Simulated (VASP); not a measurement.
# CrO2 (R-3m) in VASP: notebook

Runs on CrO2. Level: PBE+D3(BJ)+U. Tasks: single point, relaxation of cell and atoms.

Program: VASP 6.6.1. These are calculated values, not measurements. Logs are shortened: lines on timing, memory, paths and dates and some standing lists are left out, and cuts for length are marked.

## Step 1: The cell of the first run

Symmetry: R-3m, No. 166, trigonal system. The conventional cell has a = 2.947 Å, b = 2.947 Å, c = 13.142 Å, α = 90.00°, β = 90.00°, γ = 120.00°. Cr (site symmetry -3m) has 6 O at 1.94 Å within 2.6 Å. O (site symmetry 3m) has 3 Cr at 1.94 Å and 3 O at 2.52 Å within 2.6 Å.

## Step 2: Single point, PBE+D3(BJ)+U, collinear spin, ferrimagnetic start (atoms taken out, then relaxed in part)

The input, INCAR:

```
SYSTEM = CrO2
  ALGO = Normal
  EDIFF = 1E-7
  ENCUT = 520
  GGA = PE
  ISIF = 2
  ISMEAR = 0
  ISPIN = 2
  IVDW = 12
  LASPH = .TRUE.
  LCHARG = .TRUE.
  LDAU = .TRUE.
  LDAUJ = 0 0
  LDAUL = 2 -1
  LDAUPRINT = 1
  LDAUTYPE = 2
  LDAUU = 3.7 0
  LELF = .TRUE.
  LMAXMIX = 4
  LORBIT = 11
  LREAL = .FALSE.
  LVHAR = .TRUE.
  LWAVE = .FALSE.
  MAGMOM = 2.56 -0.4 -0.4
  NBANDS = 23
  NELM = 150
  PREC = Accurate
  SIGMA = 0.1
```

The input, KPOINTS:

```
k-points
0
G
  6 6 6
  0 0 0
```

The input, POSCAR:

```
CrO2
1.0
    1.4736985039      0.8508402279      4.3806170520
   -1.4736985039      0.8508402279      4.3806170520
    0.0000000000     -1.7016804559      4.3806170520
Cr O
1 2
Direct
    0.0000000000      0.0000000000      0.0000000000
    0.2625695037      0.2625695037      0.2625695037
    0.7374304963      0.7374304963      0.7374304963
```

Potentials or basis: VASP PAW PBE potentials, release 64 (Cr_pv, O).

Started as:

```
$ cat potpaw_PBE.64/Cr_pv/POTCAR potpaw_PBE.64/O/POTCAR > POTCAR
$ mpirun -np 1 vasp_std > vasp.out
```

OUTCAR:

```text
SYSTEM = CrO2
   EDIFF = 1E-7
   ENCUT = 520
   GGA = PE
   ISIF = 2
   ISMEAR = 0
   ISPIN = 2
   IVDW = 12
   LASPH = .TRUE.
   LORBIT = 11
   LREAL = .FALSE.
   NELM = 150
   PREC = Accurate
 IVDW          = 12

 ion  position               nearest neighbor table
   1  0.000  0.000  0.000-   3 1.94   3 1.94   2 1.94   2 1.94   3 1.94   2 1.94
   2  0.263  0.263  0.263-   1 1.94   1 1.94   1 1.94
   3  0.737  0.737  0.737-   1 1.94   1 1.94   1 1.94

  LATTYP: Found a trigonal (rhomboedric) cell.
 ALAT       =     4.6995236067
 COS(alpha) =     0.8033293243

  Lattice vectors:

 A1 = (   1.4736985039,   0.8508402279,   4.3806170520)
 A2 = (  -1.4736985039,   0.8508402279,   4.3806170520)
 A3 = (   0.0000000000,  -1.7016804559,   4.3806170520)

Analysis of symmetry for initial positions (statically):
=====================================================================
 Subroutine PRICEL returns:
 Original cell was already a primitive cell.

 Routine SETGRP: Setting up the symmetry group for a
 trigonal (rhombohedral) supercell.

 Subroutine GETGRP returns: Found 12 space group operations
 (whereof 12 operations were pure point group operations)
 out of a pool of 12 trial point group operations.

The static configuration has the point symmetry D_3d.

Analysis of symmetry for dynamics (positions and initial velocities):
=====================================================================
 Subroutine PRICEL returns:
 Original cell was already a primitive cell.

 Routine SETGRP: Setting up the symmetry group for a
 trigonal (rhombohedral) supercell.

 Subroutine GETGRP returns: Found 12 space group operations
 (whereof 12 operations were pure point group operations)
 out of a pool of 12 trial point group operations.

The dynamic configuration has the point symmetry D_3d.

Analysis of structural, dynamic, and magnetic symmetry:
=====================================================================
 Subroutine PRICEL returns:
 Original cell was already a primitive cell.

 Routine SETGRP: Setting up the symmetry group for a
 trigonal (rhombohedral) supercell.

 Subroutine GETGRP returns: Found 12 space group operations
 (whereof 12 operations were pure point group operations)
 out of a pool of 12 trial point group operations.

[... 170 lines left out ...]
  o =  0.2900  v =  0.0000  0.0000  0.0000  0.0000  0.0000  0.0000 -0.7324 -0.0000  0.0000 -0.6809      0.0000  0.0000  0.0000  0.0000  0.0000  0.0000  0.0000  0.0000  0.0000  0.0000
  o =  0.4253  v =  0.6523  0.0000  0.0000  0.7580  0.0000  0.0000  0.0000  0.0000  0.0000  0.0000      0.0000  0.0000  0.0000  0.0000  0.0000  0.0000  0.0000  0.0000  0.0000  0.0000
  o =  0.4253  v = -0.0000  0.7580  0.0000 -0.0000  0.6523  0.0000  0.0000  0.0000  0.0000  0.0000      0.0000  0.0000  0.0000  0.0000  0.0000  0.0000  0.0000  0.0000  0.0000  0.0000
  o =  0.6577  v = -0.0000 -0.0000 -1.0000  0.0000  0.0000  0.0000  0.0000  0.0000  0.0000  0.0000      0.0000  0.0000  0.0000  0.0000  0.0000  0.0000  0.0000  0.0000  0.0000  0.0000
  o =  0.8630  v =  0.0000 -0.6523  0.0000 -0.0000  0.7580  0.0000  0.0000  0.0000  0.0000  0.0000      0.0000  0.0000  0.0000  0.0000  0.0000  0.0000  0.0000  0.0000  0.0000  0.0000
  o =  0.8630  v =  0.7580  0.0000 -0.0000 -0.6523 -0.0000  0.0000  0.0000  0.0000  0.0000  0.0000      0.0000  0.0000  0.0000  0.0000  0.0000  0.0000  0.0000  0.0000  0.0000  0.0000

 number of electron      24.0000001 magnetization       2.0000006

 Free energy of the ion-electron system (eV)
  ---------------------------------------------------
  ext. energy  EPLUGINS =         0.00000000
  ---------------------------------------------------
  free energy    TOTEN  =       -21.49647318 eV

  energy without entropy =      -21.48708845  energy(sigma->0) =      -21.49178081

 E-fermi :   3.1887     XC(G=0): -10.8589

 val. band max:        3.1720859276   @ k =   0.3333   0.0000   0.0000
 cond. band min:       3.2023816055   @ k =   0.5000   0.3333   0.0000
 fundamental gap:      0.0302956779
 Fermi energy:         3.1887216916

 spin component 1

 k-point     1 :       0.0000    0.0000    0.0000
  band No.  band energies     occupation
      1     -41.0631      1.00000
      2     -40.8960      1.00000
      3     -40.8960      1.00000
      4     -15.3922      1.00000
      5     -13.0575      1.00000
      6      -2.2518      1.00000
[... 1241 lines left out ...]
     22      21.2747      0.00000
     23      23.0144      0.00000

 [... further k-points ...]

------------------------ aborting loop because EDIFF is reached ----------------------------------------

 Edisp (eV)   -0.47525

 E8    (eV) :    -0.1687

  FORCE on cell =-STRESS in cart. coord.  units (eV):
  Direction    XX          YY          ZZ          XY          YZ          ZX
  --------------------------------------------------------------------------------------
  -------------------------------------------------------------------------------------
  Total       0.41278     0.41278     0.24382    -0.00000    -0.00000     0.00000
  in kB      20.06703    20.06703    11.85347    -0.00000    -0.00000     0.00000
  external pressure =       17.33 kB  Pullay stress =        0.00 kB

 VOLUME and BASIS-vectors are now :
 -----------------------------------------------------------------------------
  energy-cutoff  :      520.00
  volume of cell :       32.96
      direct lattice vectors                 reciprocal lattice vectors
     1.473698504  0.850840228  4.380617052     0.339282424  0.195884799  0.076092781
    -1.473698504  0.850840228  4.380617052    -0.339282424  0.195884799  0.076092781
     0.000000000 -1.701680456  4.380617052     0.000000000 -0.391769597  0.076092781

 POSITION                                       TOTAL-FORCE (eV/Angst)
 -----------------------------------------------------------------------------------
      0.00000      0.00000      0.00000         0.000000     -0.000000     -0.000000
      0.00000     -0.00000      3.45065         0.000000      0.000000     -0.160757
      0.00000     -0.00000      9.69120         0.000000     -0.000000      0.160757
 -----------------------------------------------------------------------------------
    total drift:                               -0.000000     -0.000000      0.000000

  FREE ENERGIE OF THE ION-ELECTRON SYSTEM (eV)
  ---------------------------------------------------
  free  energy   TOTEN  =       -21.9717231176 eV

  energy  without entropy=      -21.9623383872  energy(sigma->0) =      -21.96703075

 total charge

# of ion       s       p       d       tot
------------------------------------------
    1        0.352   6.421   3.993  10.767
    2        1.579   3.422   0.000   5.002
    3        1.579   3.422   0.000   5.002
--------------------------------------------------
tot          3.511  13.266   3.993  20.770

 magnetization (x)

# of ion       s       p       d       tot
------------------------------------------
    1        0.031   0.020   2.436   2.487
    2       -0.004  -0.231   0.000  -0.236
    3       -0.004  -0.231   0.000  -0.236
--------------------------------------------------
tot          0.023  -0.442   2.436   2.016
```

stdout:

```text
POSCAR found type information on POSCAR CrO
 POSCAR found :  2 types and       3 ions
 scaLAPACK will be used
 LDA part: xc-table for (Slater+PW92), standard interpolation
 POSCAR, INCAR and KPOINTS ok, starting setup
 FFT: planning ... GRIDC
 FFT: planning ... GRID_SOFT
 FFT: planning ... GRID
 WAVECAR not read
 entering main loop
```

Wall time 75 s (1 thread of Oxide Virtual Turin-like, shared host); peak memory 0.22 GiB.

What came out:

| Item | Value |
| --- | --- |
| Free energy | -21.9717 eV |
| Pressure | 1.7 GPa |
| Largest force | 0.161 eV/Å |
| Band gap on the k mesh | zero (filled and empty bands overlap) |
| Net moment | 2.00 μB per cell |
| Site moments | Cr +2.49; O -0.24 μB |
| Valence electrons inside the program's atomic spheres | Cr 10.77; O 5.00 |
| Dispersion energy per atom | -0.158 eV |

Forces in eV/Å, atoms in the order of the input:
```
Cr   0.000  0.000  0.000
O    0.000  0.000 -0.161
O    0.000  0.000  0.161
```

Stress tensor (GPa, compression positive):
```
2.01 0.00 0.00
0.00 2.01 0.00
0.00 0.00 1.19
```

Eigenvalues of the final occupation matrices:
| site | spin | trace | eigenvalues |
| --- | --- | --- | --- |
| site 1 d | 1 | 3.23 | 0.43 0.43 0.66 0.86 0.86 |
| site 1 d | 2 | 0.79 | 0.07 0.07 0.07 0.29 0.29 |

Caveat: the k points lie up to 0.42 Å⁻¹ apart, too coarse for converged energies and pressures of a metal; the cell differs from its parent crystal (atoms taken out, then relaxed in part); an empty level that is flat over the whole mesh marks a ghost state of the potentials, not a band; a cell with one magnetic atom can't hold antiferromagnetic order, which such compounds often take. The state reached can hang on the start; a lower one may exist.

[end of part 1 of 2]

The gap in the log of VASP goes by the Fermi energy; the results here count the filled bands.